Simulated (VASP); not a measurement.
# TiW16Se32Cl4 in VASP: single point with PBE+D4

Aim: the single point of TiW16Se32Cl4 with PBE+D4.

All numbers are computed with VASP 6.6.1; they aren't measurements. Logs are shortened: lines on timing, memory, paths and dates and some standing lists are left out, and cuts for length are marked.

**1. The cell of the first run**

The cell holds a slab with vacuum, 53 atoms: a = 13.128 Å, b = 13.128 Å, c = 18.840 Å, α = 90.00°, β = 90.00°, γ = 120.00°.

**2. Single point, PBE+D4**

File INCAR:

```
PREC = Accurate
ENCUT = 400
EDIFF = 1E-6
ISMEAR = 0
SIGMA = 0.03
LREAL = Auto
LASPH = T
NELM = 120
ALGO = Normal
ISIF = 2
LWAVE = F
LCHARG = F
GGA = PE
IVDW = 13
NBANDS = 260
GGA_COMPAT = F
NELMDL = -8
```

File KPOINTS:

```
Automatic mesh
0
Gamma
  1 1 1
```

File POSCAR:

```
TiW16Se32Cl4
1.0
   13.1280000000      0.0000000000      0.0000000000
   -6.5640000000     11.3691815009      0.0000000000
    0.0000000000      0.0000000000     18.8400000000
W Se Ti Cl
16 32 1 4
Direct
    0.0004532400      0.0003492200      0.2210686000
    0.0004564300      0.2503487600      0.2210691800
    0.0005013700      0.5003547800      0.2212927700
    0.0005015400      0.7503891600      0.2212933700
    0.2505463600      0.0004365600      0.2212579800
    0.2503168600      0.2502802300      0.2211713200
    0.2505458600      0.5003524000      0.2212576900
    0.2505413100      0.7503924200      0.2212806000
    0.5005728900      0.0003314100      0.2210170700
    0.5006466600      0.2502627200      0.2211262600
    0.5006461100      0.5006250100      0.2211293400
    0.5005715000      0.7504833100      0.2210179900
    0.7505278800      0.0003848600      0.2210467000
    0.7505732000      0.2503245800      0.2210303000
    0.7504617600      0.5003524800      0.2212491400
    0.7505706000      0.7504871100      0.2210338400
    0.1668905400      0.0836111400      0.3104308100
    0.1672290000      0.0836959100      0.1318470500
    0.1668953200      0.3335241500      0.3104330700
    0.1672303800      0.3337761400      0.1318470000
    0.1672342000      0.5836776600      0.3106161400
    0.1671711400      0.5837077100      0.1320059400
    0.1672355900      0.8338021000      0.3106167700
    0.1671722100      0.8337087900      0.1320060200
    0.4174270800      0.0835863200      0.3103670900
    0.4171004800      0.0836665700      0.1318120500
    0.4172666200      0.3337516800      0.3100409400
    0.4171829700      0.3337137800      0.1319221700
    0.4174242100      0.5840828600      0.3103665700
    0.4171008400      0.5836759600      0.1318135600
    0.4173520900      0.8337983300      0.3104571700
    0.4170148700      0.8336278600      0.1317853600
    0.6671946600      0.0836876000      0.3103720500
    0.6672150900      0.0837010200      0.1317008300
    0.6673036300      0.3334715600      0.3103730200
    0.6672377100      0.3337869800      0.1318122000
    0.6673021400      0.5840687500      0.3103786100
    0.6672361300      0.5836924400      0.1318144400
    0.6671940300      0.8337503600      0.3103732400
    0.6672149000      0.8337540500      0.1317031600
    0.9171437000      0.0836937700      0.3103977400
    0.9172008300      0.0837223900      0.1317403200
    0.9170973200      0.3335552100      0.3104819600
    0.9172935500      0.3338677200      0.1318153400
    0.9170714100      0.5836568500      0.3106219500
    0.9171935700      0.5837184900      0.1320065700
    0.9170981800      0.8337855100      0.3104832000
    0.9172895500      0.8336657000      0.1318167700
    0.4210208900      0.3355179300      0.5181194200
    0.6035141000      0.4265888000      0.4819950900
    0.3296476500      0.1531062400      0.4818301200
    0.4209618900      0.3354551500      0.6338589100
    0.3300198300      0.4269171800      0.4818048800
```

Potentials or basis: VASP PAW PBE potentials, release 64 (W_sv, Se, Ti_sv, Cl).

Command:

```sh
cat potpaw_PBE.64/W_sv/POTCAR potpaw_PBE.64/Se/POTCAR potpaw_PBE.64/Ti_sv/POTCAR potpaw_PBE.64/Cl/POTCAR > POTCAR
mpirun -np 1 vasp_gam > vasp.out
```

OUTCAR:

```text
PREC = Accurate
   ENCUT = 400
   EDIFF = 1E-6
   ISMEAR = 0
   LREAL = Auto
   LASPH = T
   NELM = 120
   ISIF = 2
   GGA = PE
   IVDW = 13
   NELMDL = -8

 ion  position               nearest neighbor table
   1  0.000  0.000  0.221-  17 2.53  48 2.53  18 2.53  42 2.53  41 2.53  47 2.53  16 3.28   6 3.28
                            13 3.28   4 3.28   2 3.28   5 3.28
   2  0.000  0.250  0.221-  19 2.53  44 2.53  20 2.53  42 2.53  41 2.53  43 2.53  14 3.28   6 3.28
                            13 3.28   3 3.28   1 3.28   7 3.28
   3  0.001  0.500  0.221-  43 2.53  22 2.53  46 2.53  44 2.53  21 2.53  45 2.53  14 3.28   2 3.28
                             4 3.28  15 3.28   8 3.28   7 3.28
   4  0.001  0.750  0.221-  47 2.53  46 2.53  24 2.53  48 2.53  23 2.53  45 2.53  16 3.28   1 3.28
                             3 3.28   8 3.28  15 3.28   5 3.28
   5  0.251  0.000  0.221-  25 2.53  17 2.53  24 2.53  23 2.53  18 2.53  26 2.53   6 3.28  10 3.28
                             8 3.28   4 3.28   1 3.28   9 3.28
   6  0.250  0.250  0.221-  27 2.53  19 2.53  17 2.53  20 2.53  18 2.53  28 2.54   2 3.28   1 3.28
                             7 3.28   5 3.28  11 3.29  10 3.29
   7  0.251  0.500  0.221-  29 2.53  19 2.53  22 2.53  21 2.53  20 2.53  30 2.53   6 3.28  11 3.28
                             8 3.28   3 3.28   2 3.28  12 3.28
   8  0.251  0.750  0.221-  31 2.53  22 2.53  24 2.53  32 2.53  21 2.53  23 2.53  12 3.28   9 3.28
                             4 3.28   3 3.28   5 3.28   7 3.28
   9  0.501  0.000  0.221-  25 2.53  32 2.53  34 2.53  26 2.53  33 2.53  31 2.53  12 3.28  10 3.28
                            13 3.28   8 3.28  14 3.28   5 3.28
  10  0.501  0.250  0.221-  27 2.53  35 2.53  25 2.53  36 2.53  26 2.53  28 2.53   9 3.28  14 3.28
                            15 3.28   5 3.28   6 3.29  11 3.29
  11  0.501  0.501  0.221-  27 2.53  37 2.53  29 2.53  38 2.53  30 2.53  28 2.53  16 3.28  12 3.28
                            15 3.28   7 3.28   6 3.29  10 3.29
[... 40 lines left out ...]
  47  0.917  0.834  0.310-   4 2.53   1 2.53  16 2.53
  48  0.917  0.834  0.132-  16 2.53   1 2.53   4 2.53
  49  0.421  0.336  0.518-  52 2.18  50 2.18  51 2.18  53 2.18
  50  0.604  0.427  0.482-  49 2.18
  51  0.330  0.153  0.482-  49 2.18
  52  0.421  0.335  0.634-  49 2.18
  53  0.330  0.427  0.482-  49 2.18

  LATTYP: Found a hexagonal cell.
 ALAT       =    13.1280000000
 C/A-ratio  =     1.4351005484

  Lattice vectors:

 A1 = (  13.1280000000,   0.0000000000,   0.0000000000)
 A2 = (  -6.5640000000,  11.3691815009,   0.0000000000)
 A3 = (   0.0000000000,   0.0000000000,  18.8400000000)

Analysis of symmetry for initial positions (statically):
=====================================================================
 Subroutine PRICEL returns:
 Original cell was already a primitive cell.

 Routine SETGRP: Setting up the symmetry group for a
 hexagonal supercell.

 Subroutine GETGRP returns: Found  1 space group operations
 (whereof  1 operations were pure point group operations)
 out of a pool of 24 trial point group operations.

The static configuration has the point symmetry C_1 .

Analysis of symmetry for dynamics (positions and initial velocities):
=====================================================================
 Subroutine PRICEL returns:
 Original cell was already a primitive cell.

 Routine SETGRP: Setting up the symmetry group for a
 hexagonal supercell.

 Subroutine GETGRP returns: Found  1 space group operations
 (whereof  1 operations were pure point group operations)
 out of a pool of 24 trial point group operations.

The dynamic configuration has the point symmetry C_1 .

 Subroutine INISYM returns: Found  1 space group operations
 (whereof  1 operations are pure point group operations),
 and found     1 'primitive' translations

----------------------------------------------------------------------------------------

                                     Primitive cell

  volume of cell :    2811.9569

  direct lattice vectors                    reciprocal lattice vectors
    13.128000000  0.000000000  0.000000000     0.076173065  0.043978540  0.000000000
    -6.564000000 11.369181501  0.000000000     0.000000000  0.087957079  0.000000000
     0.000000000  0.000000000 18.840000000     0.000000000  0.000000000  0.053078556

  length of vectors
    13.128000000 13.128000000 18.840000000     0.087957079  0.087957079  0.053078556

  position of ions in fractional coordinates (direct lattice)
     0.000453240  0.000349220  0.221068600
     0.000456430  0.250348760  0.221069180
     0.000501370  0.500354780  0.221292770
     0.000501540  0.750389160  0.221293370
     0.250546360  0.000436560  0.221257980
     0.250316860  0.250280230  0.221171320
[... 45 lines left out ...]
     0.420961890  0.335455150  0.633858910
     0.330019830  0.426917180  0.481804880

  ion indices of the primitive-cell ions
   primitive index   ion index
                 1           1
                 2           2
                 3           3
                 4           4
                 5           5
                 6           6
[... 45 lines left out ...]
                52          52
                53          53

----------------------------------------------------------------------------------------

 KPOINTS: Automatic mesh

Automatic generation of k-mesh.
 Grid dimensions read from file:
 generate k-points for:    1    1    1

 Generating k-lattice:

  Cartesian coordinates                     Fractional coordinates (reciprocal lattice)
     0.076173065  0.043978540  0.000000000     1.000000000  0.000000000  0.000000000
     0.000000000  0.087957079  0.000000000     0.000000000  1.000000000  0.000000000
     0.000000000  0.000000000  0.053078556     0.000000000  0.000000000  1.000000000

  Length of vectors
     0.087957079  0.087957079  0.053078556

  Shift w.r.t. Gamma in fractional coordinates (k-lattice)
     0.000000000  0.000000000  0.000000000

 Subroutine IBZKPT returns following result:
 ===========================================

 Found      1 irreducible k-points:

 Following reciprocal coordinates:
            Coordinates               Weight
  0.000000  0.000000  0.000000      1.000000
   k-points           NKPTS =      1   k-points in BZ     NKDIM =      1   number of bands    NBANDS=    260
   number of dos      NEDOS =    301   number of ions     NIONS =     53
   total plane-waves  NPLWV = ******
   dimension x,y,z NGX =    90 NGY =   90 NGZ =  126
   dimension x,y,z NGXF=   180 NGYF=  180 NGZF=  252
   ions per type =              16  32   1   4
   NGX,Y,Z   is equivalent  to a cutoff of  11.40, 11.40, 11.12 a.u.
   NGXF,Y,Z  is equivalent  to a cutoff of  22.79, 22.79, 22.24 a.u.
 SYSTEM =  unknown system
   PREC   = accura    normal or accurate (medium, high low for compatibility)
   ISTART =      0    job   : 0-new  1-cont  2-samecut
   ICHARG =      2    charge: 1-file 2-atom 10-const
   ISPIN  =      1    spin polarized calculation?
   LNONCOLLINEAR =      F non collinear calculations
   LSORBIT =      F    spin-orbit coupling
   LASPH  =      T    aspherical Exc in radial PAW
   ENCUT  =  400.0 eV  29.40 Ry    5.42 a.u.  21.41 21.41 30.72*2*pi/ulx,y,z
   NELM   =    120;   NELMIN=  2; NELMDL= -8     # of ELM steps
   EDIFF  = 0.1E-05   stopping-criterion for ELM
   LREAL  =      T    real-space projection
   EDIFFG = 0.1E-04   stopping-criterion for IOM
   NSW    =      0    number of steps for IOM
   IBRION =     -1    ionic relax: 0-MD 1-quasi-New 2-CG
   NFREE  =      0    steps in history (QN), initial steepest desc. (CG)
   ISIF   =      2    stress and relaxation
   ISYM   =      2    0-nonsym 1-usesym 2-fastsym
   POTIM  = 0.5000    time-step for ionic-motion
   TEBEG  =    0.0;   TEEND  =   0.0 temperature during run
   PSTRESS=    0.0 pullay stress
   NELECT =     456.0000    total number of electrons
   NUPDOWN=      -1.0000    fix difference up-down
   EMIN   =  10.00;   EMAX   =-10.00  energy-range for DOS
   EFERMI =   0.00;   METHOD = LEGACY
   ISMEAR =     0;   SIGMA  =   0.03  broadening in eV -4-tet -1-fermi 0-gaus
   EFERMI_NEDOS =   21; number of points for ismear=-14 and -15
   IALGO  =     38    algorithm
   IMIX   =      4    mixing-type and parameters
     AMIX     =   0.40;   BMIX     =  1.00
     AMIX_MAG =   1.60;   BMIX_MAG =  1.00
  volume/ion in A,a.u.               =      53.06       358.04
  Fermi-wavevector in a.u.,A,eV,Ry     =   0.892744  1.687041 10.843730  0.796992
  Thomas-Fermi vector in A             =   2.014732
   LORBIT       =      0    0 simple, 1 ext, 2 COOP (PROOUT), +10 PAW based schemes
   GGA     = PE    functional components
   LHFCALC =     F    Hartree Fock is set to
   AEXX    =    0.0000 exact exchange contribution
   IVDW    =    13    specifies the selected vdW correction
   LEPSILON=     F    determine dielectric tensor
   LRPA    =     F    only Hartree local field effects (RPA)
 non-spin polarized calculation
 Gauss-broadening in eV      SIGMA  =   0.03
  energy-cutoff  :      400.00
  volume of cell :     2811.96
 maximum number of plane-waves:     25579
 NGX is ok and might be reduce to    90
   NGX = 43   NGY = 43   NGZ = 61

 number of electron     455.9999905 magnetization

 Free energy of the ion-electron system (eV)
  ---------------------------------------------------
  ext. energy  EPLUGINS =         0.00000000
  ---------------------------------------------------
  free energy    TOTEN  =      -369.61925909 eV

  energy without entropy =     -369.61925909  energy(sigma->0) =     -369.61925909

 E-fermi :  -1.1080     XC(G=0):  -4.7485

 val. band max:       -1.2816666491   @ k =   0.0000   0.0000   0.0000
 cond. band min:      -0.4303312099   @ k =   0.0000   0.0000   0.0000
 fundamental gap:      0.8513354392
 Fermi energy:        -1.1080049411

 k-point     1 :       0.0000    0.0000    0.0000
  band No.  band energies     occupation
      1     -74.8832      2.00000
      2     -74.8788      2.00000
      3     -74.8785      2.00000
      4     -74.8783      2.00000
      5     -74.8760      2.00000
      6     -74.8760      2.00000
[... 232 lines left out ...]
    239       1.0703      0.00000
    240       1.2100      0.00000
 [bands above 240 left out]

------------------------ aborting loop because EDIFF is reached ----------------------------------------

  DFT-D4 for vdW energy calculation

  Edisp (eV):  -19.08405

  FORCE on cell =-STRESS in cart. coord.  units (eV):
  Direction    XX          YY          ZZ          XY          YZ          ZX
  --------------------------------------------------------------------------------------
  -------------------------------------------------------------------------------------
  Total       1.01342     1.03246     0.75671    -0.01364    -0.00118    -0.01285
  in kB       0.57742     0.58827     0.43115    -0.00777    -0.00067    -0.00732
  external pressure =        0.53 kB  Pullay stress =        0.00 kB

 VOLUME and BASIS-vectors are now :
 -----------------------------------------------------------------------------
  energy-cutoff  :      400.00
  volume of cell :     2811.96
      direct lattice vectors                 reciprocal lattice vectors
    13.128000000  0.000000000  0.000000000     0.076173065  0.043978540  0.000000000
    -6.564000000 11.369181501  0.000000000     0.000000000  0.087957079  0.000000000
     0.000000000  0.000000000 18.840000000     0.000000000  0.000000000  0.053078556

 POSITION                                       TOTAL-FORCE (eV/Angst)
 -----------------------------------------------------------------------------------
      0.00366      0.00397      4.16493         0.000933      0.000914     -0.000959
     -1.63730      2.84626      4.16494         0.000094     -0.000037     -0.000376
     -3.27775      5.68862      4.16916         0.000807      0.001525     -0.000573
     -4.91897      8.53131      4.16917         0.000635     -0.000034      0.000329
      3.28631      0.00496      4.16850        -0.000425     -0.000519     -0.000536
      1.64332      2.84548      4.16687         0.000301      0.000672     -0.000205
[... 45 lines left out ...]
      3.32446      3.81385     11.94190        -0.001206      0.000715     -0.003929
      1.53022      4.85370      9.07720         0.006160     -0.003847     -0.004114
 -----------------------------------------------------------------------------------
    total drift:                               -0.009850     -0.033215      0.022497

  FREE ENERGIE OF THE ION-ELECTRON SYSTEM (eV)
  ---------------------------------------------------
  free  energy   TOTEN  =      -388.7033083263 eV

  energy  without entropy=     -388.7033083263  energy(sigma->0) =     -388.70330833
```

It took 50 min on 1 thread of Intel Xeon 8259CL, shared host; peak memory 1.7 GiB.

What came out:

```yaml
Free_energy: -388.7033 eV
Largest_force: 0.038 eV/Å
Band_gap_on_the_k_mesh: 0.85 eV
Dispersion_energy_per_atom: -0.360 eV
```

Forces on the atoms (eV/Å):
```
W    0.001  0.001 -0.001
W    0.000  0.000  0.000
W    0.001  0.002 -0.001
W    0.001  0.000  0.000
W    0.000 -0.001 -0.001
W    0.000  0.001  0.000
W   -0.001  0.000 -0.001
W   -0.001  0.000 -0.002
W    0.000  0.000  0.000
W   -0.001  0.001 -0.001
W    0.000 -0.001 -0.001
W   -0.001  0.000  0.000
W   -0.001  0.001 -0.001
W    0.000  0.001 -0.001
W   -0.001  0.000 -0.001
W    0.000  0.001 -0.001
Se   0.004  0.001  0.030
Se   0.001  0.000 -0.024
Se  -0.001 -0.002  0.036
Se  -0.003 -0.005 -0.037
Se   0.008  0.003  0.021
Se  -0.002  0.000 -0.022
Se  -0.003 -0.002  0.033
Se  -0.003 -0.003 -0.035
Se   0.002 -0.005  0.028
Se   0.000  0.000 -0.022
Se  -0.001  0.008  0.030
Se   0.001 -0.001 -0.026
Se   0.000 -0.002  0.028
Se   0.000  0.000 -0.022
Se  -0.004  0.005  0.025
Se   0.002 -0.002 -0.018
Se   0.008  0.005  0.025
Se   0.002  0.002 -0.020
Se  -0.004  0.002  0.028
Se  -0.002 -0.005 -0.038
Se   0.010 -0.002  0.028
Se   0.002  0.001 -0.024
Se  -0.001 -0.003  0.024
Se  -0.003 -0.004 -0.037
Se  -0.001 -0.001  0.026
Se  -0.001  0.001 -0.023
Se  -0.002  0.003  0.024
Se   0.002  0.000 -0.020
Se  -0.001 -0.002  0.023
Se  -0.003 -0.002 -0.024
Se  -0.002  0.006  0.023
Se   0.002 -0.001 -0.023
Ti  -0.002 -0.001  0.018
Cl  -0.009 -0.004 -0.009
Cl   0.000  0.008 -0.005
Cl  -0.001  0.001 -0.004
Cl   0.006 -0.004 -0.004
```

Caveat: the k points lie up to 0.55 Å⁻¹ apart; there is no dipole correction, which matters where the two faces differ; spin-orbit coupling is left out, which moves the levels of the heavy elements.
